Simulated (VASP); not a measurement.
Set up this calculation in VASP 6.6.1, as the native input.

| Quantity | Value |
| --- | --- |
| Task | relaxation of cell and atoms |
| Functional | LDA |
| Potentials or basis | VASP PAW LDA potentials, release 64 (In_d, As) |
| Cutoff | 500 eV |
| k mesh | 10 × 10 × 10 |
| Occupations | gaussian, width 0.02 eV |
| Spin | no spin polarisation |
| Target pressure | 25 GPa |
| Dipole correction | no |
| Further INCAR settings | ALGO = Normal; EDIFF = 1e-07; IBRION = 2; EDIFFG = -0.004; NSW = 70; ISIF = 3 |

The structure of InAs lies in POSCAR:

```
InAs
1.0
    0.0000000000      2.8218010232      2.8218010232
    2.8218010232      0.0000000000      2.8218010232
    2.8218010232      2.8218010232      0.0000000000
In As
1 1
Direct
    0.0000000000      0.0000000000      0.0000000000
    0.2500000000      0.2500000000      0.2500000000
```

These files were run (other wordings do the same):

INCAR

```
ALGO = Normal ; EDIFF = 1E-7
EDIFFG = -0.004 ; ENCUT = 500
GGA = CA ; GGA_COMPAT = False
IBRION = 2 ; ISIF = 3
ISMEAR = 0 ; LASPH = True
LCHARG = False ; LREAL = False
LWAVE = False ; NELM = 120
NELMIN = 4 ; NSW = 70
PREC = Accurate ; PSTRESS = 250.0
SIGMA = 0.02
```

KPOINTS

```
k-points
0
Gamma
  10 10 10
```

Potentials or basis: VASP PAW LDA potentials, release 64 (In_d, As).

Command:

```console
$ cat potpaw_LDA.64/In_d/POTCAR potpaw_LDA.64/As/POTCAR > POTCAR
$ mpirun -np 1 vasp_std > vasp.out
```

Results of the run:

```yaml
Relaxed_volume: 21.62 Å³/atom
Relaxed_cell: a = 3.940 Å, b = 3.940 Å, c = 3.940 Å, α = 60.00°, β = 60.00°, γ = 60.00°
Space_group_after_relaxing_to_0.1_Å: F-43m (No. 216)
Energy_change_on_relaxing_the_run_minimises_the_enthalpy: +116.8 meV/atom
Ionic_steps: 4
Pressure_after_relaxing: 25.0 GPa
Band_gap_on_the_k_mesh: 0.84 eV
```

Caveat: the cell is relaxed towards a set pressure, so the run minimises the enthalpy, not the energy; spin-orbit coupling is left out, which moves the levels of the heavy elements.

Run time: 82 s on 1 thread of Intel Xeon 8481C, with other jobs on the host, peak memory 0.17 GiB.
